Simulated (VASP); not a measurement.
## Be2C: single point with PBE

Be2C:

```
CELL_PARAMETERS angstrom
4.32693 2.16346 -2.16346
2.16346 4.32693 2.16346
4.32693 -2.16346 2.16346
ATOMIC_POSITIONS crystal
Be 0.43796 0.33960 0.64027
Be 0.77488 0.68074 0.62397
Be 0.96899 0.33654 0.12715
Be 0.28489 0.67558 0.13122
Be 0.61170 0.01398 0.11436
Be 0.11957 0.99365 0.61811
Be 0.36944 0.00486 0.87549
Be 0.69838 0.35388 0.87649
Be 0.88315 0.99938 0.36994
Be 0.21369 0.31173 0.39124
Be 0.52428 0.68887 0.37524
Be 0.03485 0.67907 0.87907
C 0.50623 0.01679 0.50455
C 0.83289 0.32217 0.51197
C 0.00358 0.00428 0.00036
C 0.32201 0.34337 0.00461
C 0.66113 0.67771 0.99682
C 0.16361 0.67395 0.51079
```

| Property | Result |
| --- | --- |
| Program | VASP 6.6.1 |
| Task | single point |
| Functional | PBE |
| Potentials or basis | VASP PAW PBE potentials, release 64 (Be, C) |
| Cutoff | 600 eV |
| k mesh | 6 × 6 × 6 |
| Occupations | fermi-dirac, width 0.0388 eV |
| Spin | no spin polarisation |
| Dipole correction | no |
| Further INCAR settings | ALGO = Normal; EDIFF = 1e-06; NBANDS = 39 |

| Quantity | Value |
| --- | --- |
| Pressure | 2.2 GPa |
| Largest force | 2.145 eV/Å |
| Band gap on the k mesh | 1.04 eV |

Forces on the atoms (eV/Å):
```
Be   0.430  0.902 -0.766
Be   0.530  0.020 -0.702
Be  -0.638 -0.389  0.807
Be  -0.182 -0.366 -0.223
Be   1.008  0.106 -0.286
Be   1.137 -0.092  1.096
Be  -0.259  0.039  0.084
Be   0.125 -0.568 -0.579
Be  -0.395 -0.049  0.802
Be  -0.346  1.330  0.922
Be   0.346 -0.521 -0.986
Be  -0.020 -0.184  0.050
C   -1.547 -1.336 -0.650
C   -0.183  1.638  0.424
C   -0.276 -0.088  0.420
C    0.630 -0.049 -0.158
C    0.437 -0.342  0.396
C   -0.798 -0.051 -0.652
```

Stress tensor (GPa, compression positive):
```
 2.13  0.07 -0.32
 0.07  2.02  0.03
-0.32  0.03  2.39
```

Levels at points of the mesh, in eV from the valence-band top:
```csv
k point,band 22,band 23,band 24,band 25,band 26,band 27
"(0.00, 0.00, 0.00)",-0.15,-0.07,0.00,3.68,3.95,4.06
"(0.50, 0.00, 0.00)",-2.78,-1.44,-1.23,3.52,3.59,4.74
"(0.50, 0.50, 0.00)",-2.81,-1.45,-1.21,3.53,3.58,4.91
"(0.00, 0.50, 0.00)",-1.79,-0.95,-0.69,1.08,4.68,4.84
"(0.00, 0.00, 0.50)",-1.26,-1.14,-1.00,4.15,4.30,4.43
"(0.50, 0.00, 0.50)",-2.20,-1.90,-1.83,1.05,4.44,4.61
"(0.50, 0.50, 0.50)",-2.20,-1.91,-1.79,1.04,4.34,4.60
"(0.00, 0.50, 0.50)",-2.76,-2.71,-2.48,3.34,3.60,4.14
```

It took 24 min on 1 thread of Intel(R) Xeon(R) Platinum 8259CL CPU @ 2.50GHz (Skylake/Cascade Lake), on a shared host, peak memory 0.56 GiB.

Caveat: the atoms stand as in a frame of molecular dynamics; forces of over 1 eV/Å act on the atoms, so gaps and moduli don't describe the material at rest. A k mesh can miss the band edges.
